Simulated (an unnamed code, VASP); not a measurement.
# Two plane-wave programs on ZnO

Contents of POSCAR:

```
ZnO
1.0
    3.2353522072      0.0000000000      0.0000000000
   -1.6176761036      2.8018972017      0.0000000000
    0.0000000000      0.0000000000      5.2109131099
Zn O
2 2
Direct
    0.3333333333      0.6666666667      0.4996551081
    0.6666666667      0.3333333333     -0.0003448919
    0.6666666667      0.3333333333      0.3793548919
    0.3333333333      0.6666666667      0.8793548919
```

The input INCAR.step1:

```
SYSTEM = ZnO
PREC = Accurate
ENCUT = 1480
ISMEAR = 0
SIGMA = 0.01
LREAL = .FALSE.
LASPH = .TRUE.
NELM = 120
NBANDS = 26
GGA = PE
ALGO = Normal
EDIFF = 1E-5
LWAVE = .TRUE.
LCHARG = .FALSE.
GGA_COMPAT = .FALSE.
```

The input INCAR.step2:

```
SYSTEM = ZnO
PREC = Accurate
ENCUT = 1480
EDIFF = 1E-6
ISMEAR = 0
SIGMA = 0.01
LREAL = .FALSE.
LASPH = .TRUE.
NELM = 120
ALGO = Normal
ISIF = 2
LWAVE = .FALSE.
LCHARG = .FALSE.
METAGGA = R2SCAN
LMIXTAU = .TRUE.
NBANDS = 26
ISTART = 1
GGA_COMPAT = .FALSE.
```

File KPOINTS:

```
Automatic mesh
0
G
  6 6 4
  0 0 0
```

Input for the unnamed code:

```yaml
crystal:
  lattice:
    - [3.2353522072, 0.0, 0.0]
    - [-1.6176761036, 2.8018972017, 0.0]
    - [0.0, 0.0, 5.2109131099]
  atoms:
    - { symbol: Zn, position: [0.3333333333, 0.6666666667, 0.4996551081] }
    - { symbol: Zn, position: [0.6666666667, 0.3333333333, -0.0003448919] }
    - { symbol: O, position: [0.6666666667, 0.3333333333, 0.3793548919] }
    - { symbol: O, position: [0.3333333333, 0.6666666667, 0.8793548919] }
kpoints:
  mp_grid: { grid: [6, 6, 4] }
hamiltonian:
  xc: r2scan
scf:
  occupations: { method: fixed }
  n_extra_bands: 5
output:
  forces: true
  stress: true
  eigenvalues: true
```

Alike in both runs: task single point; functional r2SCAN; k mesh 6 × 6 × 4; no spin polarisation.

|  | VASP | unnamed code |
| --- | --- | --- |
| version | VASP 6.6.1 | unnamed code |
| potentials or method | VASP PAW PBE potentials, release 64 (Zn, O_h) | plane waves |
| plane-wave cutoff (eV) | 1480 | 500 |
| occupations | gaussian, width 0.01 eV | fixed |
| valence electrons in the cell | 36 | 36 |

VASP gave:

```
gap on the k mesh at the Fermi level (eV) : 1.24
pressure (GPa)                            : 1.0
```

Problem. What did the unnamed code give for the same quantities?

Solution. gap on the k mesh at the Fermi level (eV): 1.24; pressure (GPa): 0.0.

VASP's potentials were made for PBE, not for r2SCAN.

How long it took:

|  | unnamed code | VASP |
| --- | --- | --- |
| wall time | 3.4 s | not given |
| run on | 4 threads | 1 core |
| processor | Arm Neoverse N1 | AMD EPYC 7R43 (Zen 3) |
| launch command | `dft run input.yaml --threads 4 --pin off --max-ram 3686MiB --backend cpu --events-out ev --progress --plain --runs-dir out` | `mpirun -np 1 vasp_std > vasp.out` |

Each run was timed once on a host shared with other jobs, which can slow it. A time includes anything else that the run computed. The unnamed code was a development build.
